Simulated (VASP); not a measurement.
# SnO2 in VASP: further runs, part 3 of 3

VASP 6.6.1. The steps go on from the part before.

## 5. Single point, PBE

File INCAR:

```
ALGO = Normal
EDIFF = 1E-6
ENCUT = 520
GGA = PE
ISIF = 2
ISMEAR = 0
LASPH = T
LCHARG = T
LELF = T
LREAL = F
LVHAR = T
LWAVE = F
NBANDS = 35
NELM = 60
PREC = Accurate
SIGMA = 0.05
```

File KPOINTS:

```
k-points
0
Gamma
  6 6 8
```

File POSCAR:

```
SnO2
1.0
    4.7528685914      0.0000000000      0.0000000000
    0.0000000000      4.7528820433      0.0000000000
    0.0000000000      0.0000000000      3.3407913329
Sn O
2 4
Direct
    0.5000000000      0.5000000000      0.5000000000
    0.0000000000      0.0000000000      0.0000000000
    0.2919258790      0.2919837714      0.0000000000
    0.7919258790      0.2080162286      0.5000000000
    0.2080741210      0.7919837714      0.5000000000
    0.7080741210      0.7080162286      0.0000000000
```

Potentials or basis: VASP PAW PBE potentials, release 64 (Sn_d, O).

Command:

```console
cat potpaw_PBE.64/Sn_d/POTCAR potpaw_PBE.64/O/POTCAR > POTCAR
mpirun -np 1 vasp_std > vasp.out
```

OUTCAR:

```text
EDIFF = 1E-6
   ENCUT = 520
   GGA = PE
   ISIF = 2
   ISMEAR = 0
   LASPH = T
   LREAL = F
   NELM = 60
   PREC = Accurate

 ion  position               nearest neighbor table
   1  0.500  0.500  0.500-   4 1.96   5 1.96   3 2.18   6 2.18   3 2.18   6 2.18   2 3.75   2 3.75
                             2 3.75   2 3.75   2 3.75   2 3.75   2 3.75   2 3.75
   2  0.000  0.000  0.000-   3 1.96   6 1.96   5 2.18   4 2.18   4 2.18   5 2.18   1 3.75   1 3.75
                             1 3.75   1 3.75   1 3.75   1 3.75   1 3.75   1 3.75
   3  0.292  0.292  0.000-   2 1.96   1 2.18   1 2.18
   4  0.792  0.208  0.500-   1 1.96   2 2.18   2 2.18
   5  0.208  0.792  0.500-   1 1.96   2 2.18   2 2.18
   6  0.708  0.708  0.000-   2 1.96   1 2.18   1 2.18

  LATTYP: Found a simple tetragonal cell.
 ALAT       =     4.7528685914
 C/A-ratio  =     0.7029000000

  Lattice vectors:

 A1 = (   4.7528685914,   0.0000000000,   0.0000000000)
 A2 = (   0.0000000000,   4.7528820433,   0.0000000000)
 A3 = (   0.0000000000,   0.0000000000,   3.3407913329)

Analysis of symmetry for initial positions (statically):
=====================================================================
 Subroutine PRICEL returns:
 Original cell was already a primitive cell.

 Routine SETGRP: Setting up the symmetry group for a
 simple tetragonal supercell.

 Subroutine GETGRP returns: Found  8 space group operations
 (whereof  4 operations were pure point group operations)
 out of a pool of 16 trial point group operations.

The static configuration has the point symmetry C_2h.
 The point group associated with its full space group is D_2h.

Analysis of symmetry for dynamics (positions and initial velocities):
=====================================================================
 Subroutine PRICEL returns:
 Original cell was already a primitive cell.

 Routine SETGRP: Setting up the symmetry group for a
 simple tetragonal supercell.

 Subroutine GETGRP returns: Found  8 space group operations
 (whereof  4 operations were pure point group operations)
 out of a pool of 16 trial point group operations.

The dynamic configuration has the point symmetry C_2h.
 The point group associated with its full space group is D_2h.

 Subroutine INISYM returns: Found  8 space group operations
 (whereof  4 operations are pure point group operations),
 and found     1 'primitive' translations

----------------------------------------------------------------------------------------

                                     Primitive cell

  volume of cell :      75.4679

  direct lattice vectors                    reciprocal lattice vectors
     4.752868591  0.000000000  0.000000000     0.210399253  0.000000000  0.000000000
     0.000000000  4.752882043  0.000000000     0.000000000  0.210398657  0.000000000
     0.000000000  0.000000000  3.340791333     0.000000000  0.000000000  0.299330278

  length of vectors
     4.752868591  4.752882043  3.340791333     0.210399253  0.210398657  0.299330278

  position of ions in fractional coordinates (direct lattice)
     0.500000000  0.500000000  0.500000000
     0.000000000  0.000000000  0.000000000
     0.291925879  0.291983771  0.000000000
     0.791925879  0.208016229  0.500000000
     0.208074121  0.791983771  0.500000000
[... 39 lines left out ...]
  0.000000  0.000000  0.000000      1.000000
  0.166667  0.000000  0.000000      2.000000
  0.000000  0.166667  0.000000      2.000000
  0.333333  0.000000  0.000000      2.000000
  0.000000  0.333333  0.000000      2.000000
  0.500000  0.000000  0.000000      1.000000
[... 16 lines left out ...]
  0.000000  0.500000  0.125000      2.000000
  0.166667  0.166667  0.125000      8.000000
 [... further k-points ...]
   k-points           NKPTS =     80   k-points in BZ     NKDIM =     80   number of bands    NBANDS=     35
   number of dos      NEDOS =    301   number of ions     NIONS =      6
   total plane-waves  NPLWV =  36288
   dimension x,y,z NGX =    36 NGY =   36 NGZ =   28
   dimension x,y,z NGXF=    72 NGYF=   72 NGZF=   56
   ions per type =               2   4
   NGX,Y,Z   is equivalent  to a cutoff of  12.59, 12.59, 13.93 a.u.
   NGXF,Y,Z  is equivalent  to a cutoff of  25.18, 25.18, 27.87 a.u.
 SYSTEM =  unknown system
   PREC   = accura    normal or accurate (medium, high low for compatibility)
   ISTART =      0    job   : 0-new  1-cont  2-samecut
   ICHARG =      2    charge: 1-file 2-atom 10-const
   ISPIN  =      1    spin polarized calculation?
   LNONCOLLINEAR =      F non collinear calculations
   LSORBIT =      F    spin-orbit coupling
   LASPH  =      T    aspherical Exc in radial PAW
   ENCUT  =  520.0 eV  38.22 Ry    6.18 a.u.   8.84  8.84  6.21*2*pi/ulx,y,z
   NELM   =     60;   NELMIN=  2; NELMDL= -5     # of ELM steps
   EDIFF  = 0.1E-05   stopping-criterion for ELM
   LREAL  =      F    real-space projection
   EDIFFG = 0.1E-04   stopping-criterion for IOM
   NSW    =      0    number of steps for IOM
   IBRION =     -1    ionic relax: 0-MD 1-quasi-New 2-CG
   NFREE  =      0    steps in history (QN), initial steepest desc. (CG)
   ISIF   =      2    stress and relaxation
   ISYM   =      2    0-nonsym 1-usesym 2-fastsym
   POTIM  = 0.5000    time-step for ionic-motion
   TEBEG  =    0.0;   TEEND  =   0.0 temperature during run
   PSTRESS=    0.0 pullay stress
   NELECT =      52.0000    total number of electrons
   NUPDOWN=      -1.0000    fix difference up-down
   EMIN   =  10.00;   EMAX   =-10.00  energy-range for DOS
   EFERMI =   0.00;   METHOD = LEGACY
   ISMEAR =     0;   SIGMA  =   0.05  broadening in eV -4-tet -1-fermi 0-gaus
   EFERMI_NEDOS =   21; number of points for ismear=-14 and -15
   IALGO  =     38    algorithm
   IMIX   =      4    mixing-type and parameters
     AMIX     =   0.40;   BMIX     =  1.00
     AMIX_MAG =   1.60;   BMIX_MAG =  1.00
  volume/ion in A,a.u.               =      12.58        84.88
  Fermi-wavevector in a.u.,A,eV,Ry     =   1.445956  2.732461 28.446926  2.090790
  Thomas-Fermi vector in A             =   2.564080
   LORBIT       =      0    0 simple, 1 ext, 2 COOP (PROOUT), +10 PAW based schemes
   GGA     = PE    functional components
   LHFCALC =     F    Hartree Fock is set to
   AEXX    =    0.0000 exact exchange contribution
   IVDW    =     0    specifies the selected vdW correction
   LEPSILON=     F    determine dielectric tensor
   LRPA    =     F    only Hartree local field effects (RPA)
 non-spin polarized calculation
 Gauss-broadening in eV      SIGMA  =   0.05
  energy-cutoff  :      520.00
  volume of cell :       75.47
 maximum number of plane-waves:      2068
   NGX = 17   NGY = 17   NGZ = 13

 number of electron      52.0000004 magnetization

 Free energy of the ion-electron system (eV)
  ---------------------------------------------------
  ext. energy  EPLUGINS =         0.00000000
  ---------------------------------------------------
  free energy    TOTEN  =       -36.82190691 eV

  energy without entropy =      -36.82190691  energy(sigma->0) =      -36.82190691

 E-fermi :   5.7450     XC(G=0): -11.0050

 val. band max:        5.5588584064   @ k =   0.0000   0.0000   0.0000
 cond. band min:       5.9308016355   @ k =   0.0000   0.0000   0.0000
 fundamental gap:      0.3719432291
 Fermi energy:         5.7450164749

 k-point     1 :       0.0000    0.0000    0.0000
  band No.  band energies     occupation
      1     -15.6471      2.00000
      2     -14.9469      2.00000
      3     -14.7300      2.00000
      4     -14.7249      2.00000
      5     -14.6744      2.00000
      6     -14.6744      2.00000
[... 901 lines left out ...]
     34      17.6312      0.00000
     35      17.6492      0.00000

 [... further k-points ...]

------------------------ aborting loop because EDIFF is reached ----------------------------------------

  FORCE on cell =-STRESS in cart. coord.  units (eV):
  Direction    XX          YY          ZZ          XY          YZ          ZX
  --------------------------------------------------------------------------------------
  -------------------------------------------------------------------------------------
  Total        2.1962270      2.1999192     -3.4817343     -0.0000000      0.0000000      0.0000000
  in kB       46.6257262     46.7041125    -73.9169450     -0.0000000      0.0000000      0.0000000
  external PRESSURE =       6.4709646 kB  Pullay stress =       0.0000000 kB

 VOLUME and BASIS-vectors are now :
 -----------------------------------------------------------------------------
  energy-cutoff  :      520.00
  volume of cell :       75.47
      direct lattice vectors                 reciprocal lattice vectors
     4.752868591  0.000000000  0.000000000     0.210399253  0.000000000  0.000000000
     0.000000000  4.752882043  0.000000000     0.000000000  0.210398657  0.000000000
     0.000000000  0.000000000  3.340791333     0.000000000  0.000000000  0.299330278

 POSITION                                       TOTAL-FORCE (eV/Angst)
 -----------------------------------------------------------------------------------
      2.37643      2.37644      1.67040         0.000000      0.000000      0.000000
      0.00000      0.00000      0.00000         0.000000      0.000000      0.000000
      1.38749      1.38776      0.00000         1.461508      1.461341     -0.000000
      3.76392      0.98868      1.67040         1.461508     -1.461341     -0.000000
      0.98895      3.76421      1.67040        -1.461508      1.461341      0.000000
      3.36538      3.36512      0.00000        -1.461508     -1.461341      0.000000
 -----------------------------------------------------------------------------------
    total drift:                                0.000000      0.000000      0.000000

  FREE ENERGIE OF THE ION-ELECTRON SYSTEM (eV)
  ---------------------------------------------------
  free  energy   TOTEN  =       -36.8219069139 eV

  energy  without entropy=      -36.8219069137  energy(sigma->0) =      -36.82190691
```

stdout:

```text
POSCAR found type information on POSCAR SnO
 POSCAR found :  2 types and       6 ions
 scaLAPACK will be used
 LDA part: xc-table for (Slater+PW92), standard interpolation
 POSCAR, INCAR and KPOINTS ok, starting setup
 FFT: planning ... GRIDC
 FFT: planning ... GRID_SOFT
 FFT: planning ... GRID
 WAVECAR not read
 entering main loop
```

It took 4.5 min on 1 thread of Oxide Virtual Turin-like, shared host; peak memory 0.26 GiB.

Results:

* Free energy: -36.8219 eV
* Pressure: 0.6 GPa
* Largest force: 2.067 eV/Å
* Band gap on the k mesh: 0.37 eV

Forces in eV/Å, atoms in the order of the input:
```
Sn   0.000  0.000  0.000
Sn   0.000  0.000  0.000
O    1.462  1.461  0.000
O    1.462 -1.461  0.000
O   -1.462  1.461  0.000
O   -1.462 -1.461  0.000
```

Caveat: the stress differs along the axes, from -7 to 5 GPa; semilocal functionals underestimate gaps, and a narrow one can read as zero; spin-orbit coupling is left out, which moves the levels of the heavy elements; forces of over 1 eV/Å act on the atoms, so gaps and moduli don't describe the material at rest.

## 6. Summary

```csv
cell,gap on the mesh (eV),pressure (GPa),largest force (eV/Å)
"a = 4.753, b = 4.753, c = 3.341 Å, 6 atoms, atomic positions A",0.66,2.8,2.16
"a = 4.828, b = 4.828, c = 3.238 Å, 6 atoms, atomic positions B",0.18,10.8,4.79
"a = 4.729, b = 4.729, c = 3.375 Å, 6 atoms, atomic positions C",0.53,-0.2,0.95
"a = 4.753, b = 4.753, c = 3.341 Å, 6 atoms, atomic positions D",0.37,0.6,2.07
```

Alike in all rows: task single point; level PBE; potentials or basis VASP PAW PBE potentials, release 64 (Sn_d, O); no spin polarisation; k mesh 6 × 6 × 8; cutoff (eV) 520; smearing gaussian 0.05 eV.

Caveats: semilocal functionals underestimate gaps, and a narrow one can read as zero; spin-orbit coupling is left out, which moves the levels of the heavy elements; forces of over 1 eV/Å act on the atoms, so gaps and moduli don't describe the material at rest (at least some runs); the stress differs along the axes, from -1 to 5 GPa (at least some runs); the stress differs along the axes, from 2 to 15 GPa (at least some runs); the stress differs along the axes, from -7 to 3 GPa (at least some runs); the stress differs along the axes, from -7 to 5 GPa (at least some runs).

Total energies depend on the potentials used, so only differences within one code and one set of settings carry meaning.
